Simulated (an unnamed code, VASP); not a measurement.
# Two plane-wave programs on ZnCu2SnS4

```
Sn Zn Cu S
1.0
    -2.71710    2.71710    5.42480
     2.71710   -2.71710    5.42480
     2.71710    2.71710   -5.42480
Sn Zn Cu S
1 1 2 4
Direct
  0.50000 0.50000 0.00000
  0.25000 0.75000 0.50000
  0.75000 0.25000 0.50000
  0.00000 0.00000 0.00000
  0.62799 0.62839 0.51280
  0.88481 0.37201 0.00040
  0.11559 0.11519 0.48720
  0.37161 0.88441 0.99960
```

Alike in both runs: functional revPBE; k mesh 7 × 7 × 7; occupations fermi-dirac, width 0.05 eV; no spin polarisation.

|  | VASP | unnamed code |
| --- | --- | --- |
| version | VASP 6.6.1 | unnamed code |
| potentials or method | VASP PAW PBE potentials, release 64 (Sn_d, Zn, Cu, S) | unnamed-code PAW |
| plane-wave cutoff (eV) | 520 | 420 |
| valence electrons in the cell | 72 | 88 |
| task | single point | band structure |

The unnamed code gave:

```
gap on the k mesh at the Fermi level (eV)                     : 0.35
least direct gap on the mesh (eV)                             : 0.35
pressure (GPa)                                                : 3.9
traceless stress, the component that is largest in VASP (GPa) : -0.07
rms of the force components (eV/Å)                            : 0.238
```

Q: Which values does VASP return?

A: gap on the k mesh at the Fermi level (eV): 0.38; least direct gap on the mesh (eV): 0.38; pressure (GPa): 3.9; traceless stress, the component that is largest in VASP (GPa): -0.07; rms of the force components (eV/Å): 0.223.

VASP's potentials were made for PBE, not for revPBE. Atom by atom the forces differ by 0.017 eV/Å (rms over components). The functional is the same, so the differences come from potentials, cutoffs and numerics. VASP's potentials hold 72 valence electrons a cell and the unnamed code's 88, so a difference there can come from the potentials and not from the codes.

Run times:

|  | VASP | unnamed code |
| --- | --- | --- |
| wall time | not given | 52 s |
| run on | 1 core | 4 threads |
| processor | Intel Xeon Platinum 8488C (Sapphire Rapids) | Arm Neoverse V2 |
| launch command | `mpirun -np 1 vasp_std > vasp.out` | `dft run input.yaml --threads 4 --pin off --max-ram 11264MiB --backend cpu --events-out ev --progress --plain --runs-dir out` |

Each time is that of a single run on a host shared with other jobs, which can slow it. A time includes anything else that the run computed. The unnamed code was a development build.
